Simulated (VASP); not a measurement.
# IrRh5 (P-6m2) in VASP: further runs

The runs below take IrRh5 through single point, relaxation of shape and atoms at fixed volume, with PBE.

Everything below comes from runs of VASP 6.6.1. Logs are shortened: lines on timing, memory, paths and dates and some standing lists are left out, and cuts for length are marked.

## Step 1: The cell of the first run

The structure is hexagonal, space group P-6m2 (No. 187). The conventional cell has a = 2.783 Å, b = 2.783 Å, c = 13.438 Å, α = 90.00°, β = 90.00°, γ = 120.00°. Within 3.6 Å of Ir (site symmetry -6m2) lie 6 Rh at 2.75 Å and 6 Ir at 2.78 Å. Within 3.6 Å of Rh (site symmetry 3m) lie 3 Ir at 2.75 Å and 9 Rh at 2.77 to 2.78 Å. Within 3.6 Å of Rh (site symmetry -6m2) lie 12 Rh at 2.75 to 2.78 Å. Within 3.6 Å of Rh (site symmetry 3m) lie 12 Rh at 2.75 to 2.78 Å.

## Step 2: Single point, PBE (15.02 Å³/atom)

File INCAR:

```
ALGO     = Fast           # electronic algorithm
EDIFF    = 1E-6           # SCF threshold, eV
ENCUT    = 520            # plane-wave cutoff, eV
GGA      = PE             # functional
ISIF     = 2              # what is computed and relaxed
ISMEAR   = 0              # smearing method
LASPH    = T              # aspherical terms in the spheres
LCHARG   = F              # write CHGCAR
LREAL    = F              # projectors in reciprocal space
LWAVE    = F              # write WAVECAR
NBANDS   = 51             # bands
NELM     = 80             # most SCF steps
PREC     = Accurate       # precision mode
SIGMA    = 0.1            # smearing width, eV
```

File KPOINTS:

```
k-points
0
Gamma
  18 18 4
```

File POSCAR:

```
IrRh5
1.0
    2.7829691637      0.0000000295      0.0000000000
   -1.3914846074      2.4101219790      0.0000000000
    0.0000000000      0.0000000000     13.4383284735
Ir Rh
1 5
Direct
    0.6666666667      0.3333333333      0.5000000000
    0.3333333333      0.6666666667      0.6656692498
    0.3333333333      0.6666666667      0.0000000000
    0.3333333333      0.6666666667      0.3343307502
    0.6666666667      0.3333333333      0.8337213253
    0.6666666667      0.3333333333      0.1662786747
```

Potentials or basis: VASP PAW PBE potentials, release 64 (Ir, Rh_pv).

On the command line:

```bash
cat potpaw_PBE.64/Ir/POTCAR potpaw_PBE.64/Rh_pv/POTCAR > POTCAR
mpirun -np 1 vasp_std > vasp.out
```

OUTCAR:

```text
EDIFF = 1E-6
   ENCUT = 520
   GGA = PE
   ISIF = 2
   ISMEAR = 0
   LASPH = T
   LREAL = F
   NELM = 80
   PREC = Accurate

 ion  position               nearest neighbor table
   1  0.667  0.333  0.500-   2 2.75   4 2.75   2 2.75   4 2.75   2 2.75   4 2.75
   2  0.333  0.667  0.666-   1 2.75   1 2.75   1 2.75   5 2.77   5 2.77   5 2.77
   3  0.333  0.667  0.000-   5 2.75   6 2.75   5 2.75   6 2.75   5 2.75   6 2.75
   4  0.333  0.667  0.334-   1 2.75   1 2.75   1 2.75   6 2.77   6 2.77   6 2.77
   5  0.667  0.333  0.834-   3 2.75   3 2.75   3 2.75   2 2.77   2 2.77   2 2.77
   6  0.667  0.333  0.166-   3 2.75   3 2.75   3 2.75   4 2.77   4 2.77   4 2.77

  LATTYP: Found a hexagonal cell.
 ALAT       =     2.7829691637
 C/A-ratio  =     4.8287737603

  Lattice vectors:

 A1 = (   2.7829691637,   0.0000000295,   0.0000000000)
 A2 = (  -1.3914846074,   2.4101219790,   0.0000000000)
 A3 = (   0.0000000000,   0.0000000000,  13.4383284735)

Analysis of symmetry for initial positions (statically):
=====================================================================
 Subroutine PRICEL returns:
 Original cell was already a primitive cell.

 Routine SETGRP: Setting up the symmetry group for a
 hexagonal supercell.

 Subroutine GETGRP returns: Found 12 space group operations
 (whereof 12 operations were pure point group operations)
 out of a pool of 24 trial point group operations.

The static configuration has the point symmetry D_3h.

Analysis of symmetry for dynamics (positions and initial velocities):
=====================================================================
 Subroutine PRICEL returns:
 Original cell was already a primitive cell.

 Routine SETGRP: Setting up the symmetry group for a
 hexagonal supercell.

 Subroutine GETGRP returns: Found 12 space group operations
 (whereof 12 operations were pure point group operations)
 out of a pool of 24 trial point group operations.

The dynamic configuration has the point symmetry D_3h.

 Subroutine INISYM returns: Found 12 space group operations
 (whereof 12 operations are pure point group operations),
 and found     1 'primitive' translations

----------------------------------------------------------------------------------------

                                     Primitive cell

  volume of cell :      90.1348

  direct lattice vectors                    reciprocal lattice vectors
     2.782969164  0.000000029  0.000000000     0.359328449  0.207458382  0.000000000
    -1.391484607  2.410121979  0.000000000    -0.000000004  0.414916756  0.000000000
     0.000000000  0.000000000 13.438328474     0.000000000  0.000000000  0.074414017

  length of vectors
     2.782969164  2.782969164 13.438328474     0.414916756  0.414916756  0.074414017

  position of ions in fractional coordinates (direct lattice)
     0.666666667  0.333333333  0.500000000
     0.333333333  0.666666667  0.665669250
     0.333333333  0.666666667  0.000000000
     0.333333333  0.666666667  0.334330750
     0.666666667  0.333333333  0.833721325
     0.666666667  0.333333333  0.166278675

  ion indices of the primitive-cell ions
   primitive index   ion index
                 1           1
                 2           2
                 3           3
                 4           4
                 5           5
                 6           6

----------------------------------------------------------------------------------------

 KPOINTS: k-points

Automatic generation of k-mesh.
 Grid dimensions read from file:
 generate k-points for:   18   18    4

 Generating k-lattice:

  Cartesian coordinates                     Fractional coordinates (reciprocal lattice)
     0.019962692  0.011525466  0.000000000     0.055555556  0.000000000  0.000000000
    -0.000000000  0.023050931  0.000000000    -0.000000000  0.055555556  0.000000000
     0.000000000  0.000000000  0.018603504     0.000000000  0.000000000  0.250000000

  Length of vectors
     0.023050931  0.023050931  0.018603504

  Shift w.r.t. Gamma in fractional coordinates (k-lattice)
     0.000000000  0.000000000  0.000000000

 Subroutine IBZKPT returns following result:
 ===========================================

 Found    111 irreducible k-points:

 Following reciprocal coordinates:
            Coordinates               Weight
  0.000000  0.000000  0.000000      1.000000
  0.055556 -0.000000  0.000000      6.000000
  0.111111 -0.000000  0.000000      6.000000
  0.166667 -0.000000  0.000000      6.000000
  0.222222  0.000000  0.000000      6.000000
  0.277778  0.000000  0.000000      6.000000
[... 16 lines left out ...]
  0.333333  0.111111  0.000000     12.000000
  0.388889  0.111111  0.000000     12.000000
 [... further k-points ...]
   k-points           NKPTS =    111   k-points in BZ     NKDIM =    111   number of bands    NBANDS=     51
   number of dos      NEDOS =    301   number of ions     NIONS =      6
   total plane-waves  NPLWV =  57600
   dimension x,y,z NGX =    24 NGY =   24 NGZ =  100
   dimension x,y,z NGXF=    48 NGYF=   48 NGZF=  200
   ions per type =               1   5
   NGX,Y,Z   is equivalent  to a cutoff of  14.34, 14.34, 12.37 a.u.
   NGXF,Y,Z  is equivalent  to a cutoff of  28.67, 28.67, 24.74 a.u.
 SYSTEM =  unknown system
   PREC   = accura    normal or accurate (medium, high low for compatibility)
   ISTART =      0    job   : 0-new  1-cont  2-samecut
   ICHARG =      2    charge: 1-file 2-atom 10-const
   ISPIN  =      1    spin polarized calculation?
   LNONCOLLINEAR =      F non collinear calculations
   LSORBIT =      F    spin-orbit coupling
   LASPH  =      T    aspherical Exc in radial PAW
   ENCUT  =  520.0 eV  38.22 Ry    6.18 a.u.   5.17  5.17 24.99*2*pi/ulx,y,z
   NELM   =     80;   NELMIN=  2; NELMDL= -5     # of ELM steps
   EDIFF  = 0.1E-05   stopping-criterion for ELM
   LREAL  =      F    real-space projection
   EDIFFG = 0.1E-04   stopping-criterion for IOM
   NSW    =      0    number of steps for IOM
   IBRION =     -1    ionic relax: 0-MD 1-quasi-New 2-CG
   NFREE  =      0    steps in history (QN), initial steepest desc. (CG)
   ISIF   =      2    stress and relaxation
   ISYM   =      2    0-nonsym 1-usesym 2-fastsym
   POTIM  = 0.5000    time-step for ionic-motion
   TEBEG  =    0.0;   TEEND  =   0.0 temperature during run
   PSTRESS=    0.0 pullay stress
   NELECT =      84.0000    total number of electrons
   NUPDOWN=      -1.0000    fix difference up-down
   EMIN   =  10.00;   EMAX   =-10.00  energy-range for DOS
   EFERMI =   0.00;   METHOD = LEGACY
   ISMEAR =     0;   SIGMA  =   0.10  broadening in eV -4-tet -1-fermi 0-gaus
   EFERMI_NEDOS =   21; number of points for ismear=-14 and -15
   IALGO  =     68    algorithm
   IMIX   =      4    mixing-type and parameters
     AMIX     =   0.40;   BMIX     =  1.00
     AMIX_MAG =   1.60;   BMIX_MAG =  1.00
  volume/ion in A,a.u.               =      15.02       101.38
  Fermi-wavevector in a.u.,A,eV,Ry     =   1.599081  3.021824 34.790899  2.557059
  Thomas-Fermi vector in A             =   2.696430
   LORBIT       =      0    0 simple, 1 ext, 2 COOP (PROOUT), +10 PAW based schemes
   GGA     = PE    functional components
   LHFCALC =     F    Hartree Fock is set to
   AEXX    =    0.0000 exact exchange contribution
   IVDW    =     0    specifies the selected vdW correction
   LEPSILON=     F    determine dielectric tensor
   LRPA    =     F    only Hartree local field effects (RPA)
 non-spin polarized calculation
 RMM-DIIS sequential band-by-band and
 Gauss-broadening in eV      SIGMA  =   0.10
  energy-cutoff  :      520.00
  volume of cell :       90.13
 maximum number of plane-waves:      2454
 NGX is ok and might be reduce to    24

 number of electron      84.0000008 magnetization

 Free energy of the ion-electron system (eV)
  ---------------------------------------------------
  ext. energy  EPLUGINS =         0.00000000
  ---------------------------------------------------
  free energy    TOTEN  =       -44.74666910 eV

  energy without entropy =      -44.69682593  energy(sigma->0) =      -44.72174751

 E-fermi :  10.2681     XC(G=0): -13.4952

 val. band max:       10.2676159332   @ k =   0.3889   0.0000   0.2500
 cond. band min:      10.2691615191   @ k =   0.3889   0.1667   0.0000
 fundamental gap:      0.0015455859
 Fermi energy:        10.2680631154

 k-point     1 :       0.0000    0.0000    0.0000
  band No.  band energies     occupation
      1     -36.5707      2.00000
      2     -36.4990      2.00000
      3     -36.3918      2.00000
      4     -36.2052      2.00000
      5     -36.1362      2.00000
      6     -36.1362      2.00000
[... 43 lines left out ...]
     50      10.4410      0.01446
     51      10.9316      0.00000

 k-point     2 :       0.0556   -0.0000    0.0000
  band No.  band energies     occupation
      1     -36.5662      2.00000
      2     -36.4964      2.00000
      3     -36.3916      2.00000
      4     -36.2097      2.00000
      5     -36.1483      2.00000
      6     -36.1464      2.00000
[... 43 lines left out ...]
     50      10.5320      0.00019
     51      11.7840      0.00000

 k-point     3 :       0.1111   -0.0000    0.0000
  band No.  band energies     occupation
      1     -36.5532      2.00000
      2     -36.4892      2.00000
      3     -36.3918      2.00000
      4     -36.2268      2.00000
      5     -36.1834      2.00000
      6     -36.1744      2.00000
[... 43 lines left out ...]
     50      11.0223      0.00000
     51      12.9350      0.00000
[... 1027 lines left out ...]
 k-point    23 :       0.3333    0.1111    0.0000
  band No.  band energies     occupation
      1     -36.5029      2.00000
      2     -36.5005      2.00000
      3     -36.4695      2.00000
      4     -36.4680      2.00000
      5     -36.4123      2.00000
      6     -36.3878      2.00000
[... 43 lines left out ...]
     50      14.2819      0.00000
     51      17.6441      0.00000

 k-point    24 :       0.3889    0.1111    0.0000
  band No.  band energies     occupation
      1     -36.5267      2.00000
      2     -36.5250      2.00000
      3     -36.4954      2.00000
      4     -36.4876      2.00000
      5     -36.4301      2.00000
      6     -36.3717      2.00000
[... 43 lines left out ...]
     50      14.6054      0.00000
     51      16.0559      0.00000

 [... further k-points ...]
[... 5 lines left out ...]
  --------------------------------------------------------------------------------------
  -------------------------------------------------------------------------------------
  Total       -7.5113588     -7.5113588     -7.4997078      0.0000000      0.0000000      0.0000000
  in kB     -133.5169546   -133.5169546   -133.3098533      0.0000000      0.0000000      0.0000000
  external PRESSURE =    -133.4479208 kB  Pullay stress =       0.0000000 kB

 VOLUME and BASIS-vectors are now :
 -----------------------------------------------------------------------------
  energy-cutoff  :      520.00
  volume of cell :       90.13
      direct lattice vectors                 reciprocal lattice vectors
     2.782969164  0.000000029  0.000000000     0.359328449  0.207458382  0.000000000
    -1.391484607  2.410121979  0.000000000    -0.000000004  0.414916756  0.000000000
     0.000000000  0.000000000 13.438328474     0.000000000  0.000000000  0.074414017

 POSITION                                       TOTAL-FORCE (eV/Angst)
 -----------------------------------------------------------------------------------
      1.39148      0.80337      6.71916         0.000000     -0.000000      0.000000
     -0.00000      1.60675      8.94548         0.000000     -0.000000      0.015543
     -0.00000      1.60675      0.00000        -0.000000     -0.000000      0.000000
     -0.00000      1.60675      4.49285         0.000000     -0.000000     -0.015543
      1.39148      0.80337     11.20382        -0.000000      0.000000     -0.003660
      1.39148      0.80337      2.23451        -0.000000      0.000000      0.003660
 -----------------------------------------------------------------------------------
    total drift:                                0.000000     -0.000000     -0.000000

  FREE ENERGIE OF THE ION-ELECTRON SYSTEM (eV)
  ---------------------------------------------------
  free  energy   TOTEN  =       -44.7466690950 eV

  energy  without entropy=      -44.6968259291  energy(sigma->0) =      -44.72174751
```

Run time: 7.2 min. Hardware: 1 thread of Intel Xeon 8481C, shared host; peak memory 0.52 GiB.

Results:

| Quantity | Value |
| --- | --- |
| Free energy | -44.7467 eV |
| Pressure | -13.3 GPa |
| Largest force | 0.016 eV/Å |
| Band gap on the k mesh | zero (bands 42 and 43 overlap by 1.92 eV) |

Forces on the atoms (eV/Å):
```
Ir   0.000  0.000  0.000
Rh   0.000  0.000  0.016
Rh   0.000  0.000  0.000
Rh   0.000  0.000 -0.016
Rh   0.000  0.000 -0.004
Rh   0.000  0.000  0.004
```

Levels at points of the mesh, in eV from the Fermi level:
| k point | band 39 | band 40 | band 41 | band 42 | band 43 | band 44 |
| --- | --- | --- | --- | --- | --- | --- |
| (0.00, 0.00, 0.00) | -1.78 | -1.78 | -0.95 | -0.95 | -0.94 | -0.94 |
| (0.50, 0.00, 0.00) | 0.45 | 0.54 | 0.54 | 0.56 | 0.59 | 0.60 |
| (0.00, 0.00, 0.50) | -1.54 | -1.45 | -1.45 | -0.45 | -0.45 | -0.44 |
| (0.50, 0.00, 0.50) | 0.19 | 0.41 | 0.45 | 0.47 | 0.54 | 0.59 |

Caveat: the cell stands under tension; spin-orbit coupling is left out, which moves the levels of the heavy elements.

[end of part 1 of 2]
